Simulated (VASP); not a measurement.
# CoPtO2 (P-1) in VASP: single point with PBE

Aim: the single point of CoPtO2 with PBE.

Everything below comes from runs of VASP 6.6.1. Logs are shortened: lines on timing, memory, paths and dates and some standing lists are left out, and cuts for length are marked.

## 1. The cell of the first run

The typed cell holds 12 atoms: a = 2.855 Å, b = 2.855 Å, c = 17.940 Å, α = 92.29°, β = 85.43°, γ = 120.00°.

## 2. Single point, PBE (shear of c along a, cell held: +8.0 %, then relaxed in part)

File INCAR:

```
PREC = Accurate ; ENCUT = 520
EDIFF = 1E-6 ; ISMEAR = 0
SIGMA = 0.1 ; LREAL = False
LASPH = True ; NELM = 80
ALGO = Fast ; ISIF = 2
LWAVE = False ; LCHARG = False
GGA = PE ; NBANDS = 58
```

File KPOINTS:

```
regular mesh
0
Gamma
  12 12 2
```

File POSCAR:

```
CoPtO2
1.0
    2.8547899568      0.0000000000      0.0000000000
   -1.4273949784      2.4723206250      0.0000000000
    1.4306603205      0.0000000000     17.8832540069
Co Pt O
3 3 6
Direct
    0.6666666667      0.3333333333      0.8333333333
    0.3333333333      0.6666666667      0.1666666667
    0.0000000000      0.0000000000      0.5000000000
    0.0000000000      0.0000000000      0.0000000000
    0.6666666667      0.3333333333      0.3333333333
    0.3333333333      0.6666666667      0.6666666667
   -0.0185362426     -0.0002971305      0.8877746134
    0.3518695759      0.6669637971      0.7788920533
    0.6481304241      0.3330362029      0.2211079467
    0.0185362426      0.0002971305      0.1122253866
    0.3147970907      0.6663695362      0.5544412801
    0.6852029093      0.3336304638      0.4455587199
```

Potentials or basis: VASP PAW PBE potentials, release 64 (Co, Pt, O).

The run is started by

```console
cat potpaw_PBE.64/Co/POTCAR potpaw_PBE.64/Pt/POTCAR potpaw_PBE.64/O/POTCAR > POTCAR
mpirun -np 1 vasp_std > vasp.out
```

OUTCAR:

```text
PREC = Accurate
   ENCUT = 520
   EDIFF = 1E-6
   ISMEAR = 0
   LREAL = False
   LASPH = True
   NELM = 80
   ISIF = 2
   GGA = PE

 ion  position               nearest neighbor table
   1  0.667  0.333  0.833-   8 1.90   7 1.90   8 1.91   7 1.91   8 1.93   7 1.93
   2  0.333  0.667  0.167-   9 1.90  10 1.90   9 1.91  10 1.91   9 1.93  10 1.93
   3  0.000  0.000  0.500-  12 1.90  11 1.90  12 1.91  11 1.91  11 1.93  12 1.93
   4  0.000  0.000  0.000-   7 2.02  10 2.02
   5  0.667  0.333  0.333-  12 2.02   9 2.02
   6  0.333  0.667  0.667-  11 2.02   8 2.02
   7  0.981  1.000  0.888-   1 1.90   1 1.91   1 1.93   4 2.02
   8  0.352  0.667  0.779-   1 1.90   1 1.91   1 1.93   6 2.02
   9  0.648  0.333  0.221-   2 1.90   2 1.91   2 1.93   5 2.02
  10  0.019  0.000  0.112-   2 1.90   2 1.91   2 1.93   4 2.02
  11  0.315  0.666  0.554-   3 1.90   3 1.91   3 1.93   6 2.02
  12  0.685  0.334  0.446-   3 1.90   3 1.91   3 1.93   5 2.02

  LATTYP: Found a base centered monoclinic cell.
 ALAT       =     2.8547899568
 B/A-ratio  =     1.7320508075
 C/A-ratio  =     6.2841294144
 COS(beta)  =    -0.0793835002

  Lattice vectors:

 A1 = (   1.4273949784,  -2.4723206250,   0.0000000000)
 A2 = (   1.4273949784,   2.4723206250,   0.0000000000)
 A3 = (  -1.4241296363,   0.0000000000,  17.8832540069)

Analysis of symmetry for initial positions (statically):
=====================================================================
 Subroutine PRICEL returns following result:

  LATTYP: Found a triclinic cell.
 ALAT       =     4.9446412508
 B/A-ratio  =     0.5773502691
 C/A-ratio  =     1.2765114717
 COS(alpha) =     0.0377768527
 COS(beta)  =     0.1959956021
 COS(gamma) =     0.8660254038

  Lattice vectors:

 A1 = (  -4.2821849358,   2.4723206255,   0.0000000036)
 A2 = (  -1.4273949784,   2.4723206250,   0.0000000000)
 A3 = (  -1.9042817523,  -0.8241068747,  -5.9610846666)

   3 primitive cells build up your supercell.

 Routine SETGRP: Setting up the symmetry group for a
 base centered monoclinic supercell.

 Subroutine GETGRP returns: Found  2 space group operations
 (whereof  2 operations were pure point group operations)
 out of a pool of  4 trial point group operations.

The static configuration has the point symmetry S_2 .

Analysis of symmetry for dynamics (positions and initial velocities):
[... 137 lines left out ...]
   ISYM   =      2    0-nonsym 1-usesym 2-fastsym
   POTIM  = 0.5000    time-step for ionic-motion
   TEBEG  =    0.0;   TEEND  =   0.0 temperature during run
   PSTRESS=    0.0 pullay stress
   NELECT =      93.0000    total number of electrons
   NUPDOWN=      -1.0000    fix difference up-down
   EMIN   =  10.00;   EMAX   =-10.00  energy-range for DOS
   EFERMI =   0.00;   METHOD = LEGACY
   ISMEAR =     0;   SIGMA  =   0.10  broadening in eV -4-tet -1-fermi 0-gaus
   EFERMI_NEDOS =   21; number of points for ismear=-14 and -15
   IALGO  =     68    algorithm
   IMIX   =      4    mixing-type and parameters
     AMIX     =   0.40;   BMIX     =  1.00
     AMIX_MAG =   1.60;   BMIX_MAG =  1.00
  volume/ion in A,a.u.               =      10.52        70.98
  Fermi-wavevector in a.u.,A,eV,Ry     =   1.478634  2.794213 29.747208  2.186358
  Thomas-Fermi vector in A             =   2.592891
   LORBIT       =      0    0 simple, 1 ext, 2 COOP (PROOUT), +10 PAW based schemes
   GGA     = PE    functional components
   LHFCALC =     F    Hartree Fock is set to
   AEXX    =    0.0000 exact exchange contribution
   IVDW    =     0    specifies the selected vdW correction
   LEPSILON=     F    determine dielectric tensor
   LRPA    =     F    only Hartree local field effects (RPA)
 non-spin polarized calculation
 RMM-DIIS sequential band-by-band and
 Gauss-broadening in eV      SIGMA  =   0.10
  energy-cutoff  :      520.00
  volume of cell :      126.22
 maximum number of plane-waves:      3428
 NGX is ok and might be reduce to    24
   NGX = 11   NGY = 11   NGZ = 67

 number of electron      93.0000016 magnetization

 Free energy of the ion-electron system (eV)
  ---------------------------------------------------
  ext. energy  EPLUGINS =         0.00000000
  ---------------------------------------------------
  free energy    TOTEN  =       -79.11286169 eV

  energy without entropy =      -79.08950794  energy(sigma->0) =      -79.10118481

 E-fermi :   8.3816     XC(G=0): -12.5419

 val. band max:        8.3814876350   @ k =   0.3333   0.0833  -0.0000
 cond. band min:       8.3873765368   @ k =   0.4167  -0.3333   0.5000
 fundamental gap:      0.0058889018
 Fermi energy:         8.3816457240

 k-point     1 :       0.0000    0.0000    0.0000
  band No.  band energies     occupation
      1     -12.9912      2.00000
      2     -12.8357      2.00000
      3     -12.8357      2.00000
      4     -11.4141      2.00000
      5     -11.4141      2.00000
      6     -11.1629      2.00000
[... 1453 lines left out ...]
     57      11.8313      0.00000
     58      15.5934      0.00000

 [... further k-points ...]

------------------------ aborting loop because EDIFF is reached ----------------------------------------

  FORCE on cell =-STRESS in cart. coord.  units (eV):
  Direction    XX          YY          ZZ          XY          YZ          ZX
  --------------------------------------------------------------------------------------
  -------------------------------------------------------------------------------------
  Total       -0.2643438     -0.1571182      0.4520120      0.4301338     -0.0551359     -4.9527339
  in kB       -3.3554772     -1.9943968      5.7376631      5.4599495     -0.6998730    -62.8680633
  external PRESSURE =       0.1292630 kB  Pullay stress =       0.0000000 kB

 VOLUME and BASIS-vectors are now :
 -----------------------------------------------------------------------------
  energy-cutoff  :      520.00
  volume of cell :      126.22
      direct lattice vectors                 reciprocal lattice vectors
     2.854789957  0.000000000  0.000000000     0.350288468  0.202239141 -0.028023077
    -1.427394978  2.472320625  0.000000000     0.000000000  0.404478282  0.000000000
     1.430660320  0.000000000 17.883254007     0.000000000  0.000000000  0.055918235

 POSITION                                       TOTAL-FORCE (eV/Angst)
 -----------------------------------------------------------------------------------
      2.61961      0.82411     14.90271         0.000000      0.000000      0.000000
      0.23844      1.64821      2.98054         0.000000      0.000000      0.000000
      0.71533      0.00000      8.94163         0.000000      0.000000      0.000000
      0.00000      0.00000      0.00000         0.000000      0.000000      0.000000
      1.90428      0.82411      5.96108         0.000000      0.000000      0.000000
      0.95377      1.64821     11.92217         0.000000      0.000000      0.000000
      2.64501      2.47159     15.87630        -0.003998     -0.001114      0.015425
      1.16682      1.64895     13.92912         0.003998      0.001114     -0.015425
      1.69123      0.82337      3.95413        -0.003998     -0.001114      0.015425
      0.21305      0.00073      2.00696         0.003998      0.001114     -0.015425
      0.74072      1.64748      9.91521        -0.003998     -0.001114      0.015425
      2.11733      0.82484      7.96804         0.003998      0.001114     -0.015425
 -----------------------------------------------------------------------------------
    total drift:                                0.000000      0.000000      0.000000

  FREE ENERGIE OF THE ION-ELECTRON SYSTEM (eV)
  ---------------------------------------------------
  free  energy   TOTEN  =       -79.1128616891 eV

  energy  without entropy=      -79.0895079384  energy(sigma->0) =      -79.10118481
```

Run time: 34 min. Hardware: 1 thread of Oxide Virtual Turin-like, shared host; peak memory 0.86 GiB.

What came out:

* Free energy: -79.1129 eV
* Pressure: 0.0 GPa
* Largest force: 0.016 eV/Å
* Band gap on the k mesh: zero (an odd number of electrons rules out a gap without spin polarisation)

Forces in eV/Å, atoms in the order of the input:
```
Co   0.000  0.000  0.000
Co   0.000  0.000  0.000
Co   0.000  0.000  0.000
Pt   0.000  0.000  0.000
Pt   0.000  0.000  0.000
Pt   0.000  0.000  0.000
O   -0.004 -0.001  0.015
O    0.004  0.001 -0.015
O   -0.004 -0.001  0.015
O    0.004  0.001 -0.015
O   -0.004 -0.001  0.015
O    0.004  0.001 -0.015
```

Levels at points of the mesh, in eV from the Fermi level:
```tsv
k point	band 42	band 43	band 44	band 45	band 46	band 47	band 48	band 49	band 50	band 51
(0.00, 0.00, 0.00)	-1.40	-1.14	-1.14	-1.02	-1.02	-0.92	-0.92	1.40	1.40	1.55
(0.50, 0.00, 0.00)	-1.06	-0.10	-0.10	-0.10	0.16	0.58	0.58	1.29	1.29	1.50
(0.50, 0.50, 0.00)	-0.98	-0.10	-0.10	-0.10	-0.04	0.45	0.45	1.43	1.43	1.54
(0.00, 0.50, 0.00)	-1.02	-0.10	-0.10	-0.10	0.06	0.53	0.53	1.36	1.36	1.54
(0.00, 0.00, 0.50)	-1.42	-1.42	-1.20	-1.20	-0.89	-0.88	-0.81	1.28	1.44	1.59
(0.50, 0.00, 0.50)	-1.04	-0.10	-0.10	-0.10	0.27	0.27	0.91	1.18	1.19	1.49
(0.50, 0.50, 0.50)	-0.98	-0.10	-0.10	-0.10	0.08	0.08	0.93	1.08	1.33	1.63
(0.00, 0.50, 0.50)	-1.01	-0.10	-0.10	-0.10	0.17	0.17	0.93	1.15	1.25	1.54
```

Caveat: the cell differs from its parent crystal (shear of c along a, cell held: +8.0 %, then relaxed in part); spin-orbit coupling is left out, which moves the levels of the heavy elements; an odd number of electrons without spin polarisation forces a metal; a magnetic or distorted state may lie lower; the run has no spin polarisation; semilocal functionals often make such compounds metallic where correlation or magnetic order opens a gap, which also shifts bond lengths. Spin polarisation is off, so any magnetic state and its effect on volume and gap are missing.
